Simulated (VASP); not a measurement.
# CdTe (F-43m) in VASP: a series of runs, part 3 of 3

VASP 6.6.1.

## Step 6: Elastic constants, PBE

Contents of INCAR:

```
SYSTEM = CdTe
ALGO = Normal
EDIFF = 1E-8
ENCUT = 600
GGA = PE
IBRION = 6
ISIF = 3
ISMEAR = 0
LASPH = .True.
LCHARG = .False.
LREAL = .False.
LWAVE = .False.
NELM = 80
NFREE = 2
NSW = 1
POTIM = 0.015
PREC = Accurate
SIGMA = 0.01
```

Contents of KPOINTS:

```
k-points
0
Gamma
  6 6 6
  0 0 0
```

Contents of POSCAR:

```
CdTe
1.0
    0.0000000000      3.2050000000      3.2050000000
    3.2050000000      0.0000000000      3.2050000000
    3.2050000000      3.2050000000      0.0000000000
Te Cd
1 1
Direct
    0.7500000000      0.7500000000      0.7500000000
    0.0000000000      0.0000000000      0.0000000000
```

Potentials or basis: VASP PAW PBE potentials, release 64 (Te, Cd).

Launch:

```
> cat potpaw_PBE.64/Te/POTCAR potpaw_PBE.64/Cd/POTCAR > POTCAR
> mpirun -np 1 vasp_std > vasp.out
```

OUTCAR:

```text
SYSTEM = CdTe
   EDIFF = 1E-8
   ENCUT = 600
   GGA = PE
   IBRION = 6
   ISIF = 3
   ISMEAR = 0
   LASPH = .True.
   LREAL = .False.
   NELM = 80
   NFREE = 2
   NSW = 1
   POTIM = 0.015
   PREC = Accurate

 ion  position               nearest neighbor table
   1  0.750  0.750  0.750-   2 2.78   2 2.78   2 2.78   2 2.78
   2  0.000  0.000  0.000-   1 2.78   1 2.78   1 2.78   1 2.78

  LATTYP: Found a face centered cubic cell.
 ALAT       =     6.4100000000

  Lattice vectors:

 A1 = (   0.0000000000,   3.2050000000,   3.2050000000)
 A2 = (   3.2050000000,   0.0000000000,   3.2050000000)
 A3 = (   3.2050000000,   3.2050000000,   0.0000000000)
[... 798 lines left out ...]
          X           Y           Z          XY          YZ          ZX
  --------------------------------------------------------------------------------
  x     0.00000     0.00000     0.00000     0.00000     7.93896     0.00000
  y     0.00000     0.00000     0.00000     0.00000     0.00000     7.93896
  z     0.00000     0.00000     0.00000     7.93896     0.00000     0.00000

 INTERNAL STRAIN TENSOR FOR ION    2 for displacements in x,y,z  (eV/Angst):
          X           Y           Z          XY          YZ          ZX
  --------------------------------------------------------------------------------
  x     0.00000     0.00000     0.00000     0.00000    -7.93029     0.00000
  y    -0.00000    -0.00000    -0.00000     0.00000     0.00000    -7.93029
  z     0.00000     0.00000     0.00000    -7.93029     0.00000     0.00000

 Eigenvectors and eigenvalues of the dynamical matrix
 ----------------------------------------------------

   1 f  =    4.656955 THz    29.260514 2PiTHz  155.339312 cm-1    19.259611 meV
             X         Y         Z           dx          dy          dz
      4.807500  4.807500  4.807500     0.684722   -0.000000   -0.000000
      0.000000  0.000000  0.000000    -0.728804   -0.000000   -0.000000
[... 21 lines left out ...]
   6 f/i=    0.002273 THz     0.014279 2PiTHz    0.075805 cm-1     0.009399 meV
             X         Y         Z           dx          dy          dz
      4.807500  4.807500  4.807500    -0.000320   -0.612649   -0.394736
      0.000000  0.000000  0.000000    -0.000301   -0.575593   -0.370861

--------------------------------------------------------------------------------------------------------

 ELASTIC MODULI CONTR FROM IONIC RELAXATION (kBar)
 Direction    XX          YY          ZZ          XY          YZ          ZX
 --------------------------------------------------------------------------------
 XX          -0.0000     -0.0000     -0.0000      0.0000      0.0000     -0.0000
 YY          -0.0000     -0.0000     -0.0000      0.0000      0.0000     -0.0000
 ZZ          -0.0000     -0.0000     -0.0000      0.0000      0.0000     -0.0000
 XY           0.0000      0.0000      0.0000   -288.8629      0.0000      0.0000
 YZ           0.0000      0.0000      0.0000      0.0000   -288.8629      0.0000
 ZX          -0.0000     -0.0000     -0.0000      0.0000      0.0000   -288.8629
 --------------------------------------------------------------------------------

 TOTAL ELASTIC MODULI (kBar)
 Direction    XX          YY          ZZ          XY          YZ          ZX
 --------------------------------------------------------------------------------
 XX         592.0822    462.1412    462.1412      0.0000      0.0000     -0.0000
 YY         462.1412    592.0822    462.1412      0.0000      0.0000     -0.0000
 ZZ         462.1412    462.1412    592.0822      0.0000      0.0000     -0.0000
 XY           0.0000      0.0000      0.0000    170.5387      0.0000     -0.0000
 YZ           0.0000      0.0000      0.0000      0.0000    170.5387     -0.0000
 ZX          -0.0000     -0.0000     -0.0000     -0.0000     -0.0000    170.5387
 --------------------------------------------------------------------------------
```

OSZICAR:

```text
N       E                     dE             d eps       ncg     rms          rms(c)
DAV:   1     0.111649096763E+03    0.11165E+03   -0.90215E+03   416   0.135E+03
DAV:   2    -0.452828765663E+00   -0.11210E+03   -0.10774E+03   446   0.288E+02
DAV:   3    -0.490843254092E+01   -0.44556E+01   -0.44432E+01   516   0.619E+01
[... 210 lines left out ...]
DAV:   5    -0.472022295352E+01   -0.13435E-05   -0.37772E-06  1316   0.139E-02    0.494E-03
DAV:   6    -0.472022287769E+01    0.75825E-07   -0.69240E-07  1326   0.617E-03    0.294E-03
DAV:   7    -0.472022298646E+01   -0.10876E-06   -0.19098E-07  1381   0.330E-03    0.576E-04
DAV:   8    -0.472022299753E+01   -0.11070E-07   -0.13044E-08  1275   0.784E-04    0.261E-04
DAV:   9    -0.472022299802E+01   -0.49590E-09   -0.90811E-10   708   0.211E-04
  17 F= -.47202230E+01 E0= -.47202230E+01  d E =-.141481E-47
```

stdout:

```text
POSCAR found type information on POSCAR TeCd
 POSCAR found :  2 types and       2 ions
 scaLAPACK will be used
 LDA part: xc-table for (Slater+PW92), standard interpolation
 POSCAR, INCAR and KPOINTS ok, starting setup
 FFT: planning ... GRIDC
 FFT: planning ... GRID_SOFT
 FFT: planning ... GRID
 WAVECAR not read
 entering main loop
 Found     2 degrees of freedom:
 Adding 6 more for cell shape distortion
 Finite differences POTIM= 0.01500 DOF=   8
 bond charge predicted
 Finite differences progress:
 bond charge predicted
 Finite differences progress:
 bond charge predicted
 Finite differences progress:
 bond charge predicted
 Finite differences progress:
 bond charge predicted
 Finite differences progress:
 bond charge predicted
 Finite differences progress:
 bond charge predicted
 Finite differences progress:
 bond charge predicted
 Finite differences progress:
 bond charge predicted
 Finite differences progress:
 bond charge predicted
 Finite differences progress:
 bond charge predicted
 Finite differences progress:
 bond charge predicted
 Finite differences progress:
 bond charge predicted
 Finite differences progress:
 bond charge predicted
 Finite differences progress:
 bond charge predicted
 Finite differences progress:
 bond charge predicted
 Finite differences progress:
```

It used 1500 s of CPU time on 1 thread of AMD EPYC 7R13 Processor (Zen 3), on a shared host.

Results:

* Elastic constants C11, C12, C44: 64, 51, 17 GPa
* Voigt bulk modulus: 55 GPa
* Highest phonon frequency at Γ, LO-TO splitting left out: 155 cm⁻¹

Phonon frequencies in cm⁻¹ (negative: imaginary):
| q point | frequencies |
| --- | --- |
| (0.000, 0.000, 0.000) | 0 0 0 155 155 155 |

Elastic tensor in Voigt notation (GPa, in the Cartesian axes of the cell as first typed):
```
64 51 51  0  0  0
51 64 51  0  0  0
51 51 64  0  0  0
 0  0  0 17  0  0
 0  0  0  0 17  0
 0  0  0  0  0 17
```

Clamped-ion elastic tensor (GPa):
```
64 51 51  0  0  0
51 64 51  0  0  0
51 51 64  0  0  0
 0  0  0 46  0  0
 0  0  0  0 46  0
 0  0  0  0  0 46
```

Note on the elastic constants: the cell is under a pressure of 4.4 GPa, the mean of the first three numbers on the first "in kB" line of OUTCAR. VASP's IBRION = 6 tables leave the pressure out of the nine constants of the upper-left block (C11, C12, …, C33). This is a convention, and it matters only for a stressed cell: the moduli and the test of stability need the slopes of stress against strain, which include it. So 4.4 GPa was added to those nine, and the others, such as C44, are unchanged. That makes C11 64 GPa in place of 59, and the Voigt bulk modulus 55 GPa in place of 51. The table in the OUTCAR excerpt is as VASP printed it.

Caveat: the cell is under stress, which shifts elastic constants; spin-orbit coupling is left out, which moves the levels of the heavy elements.
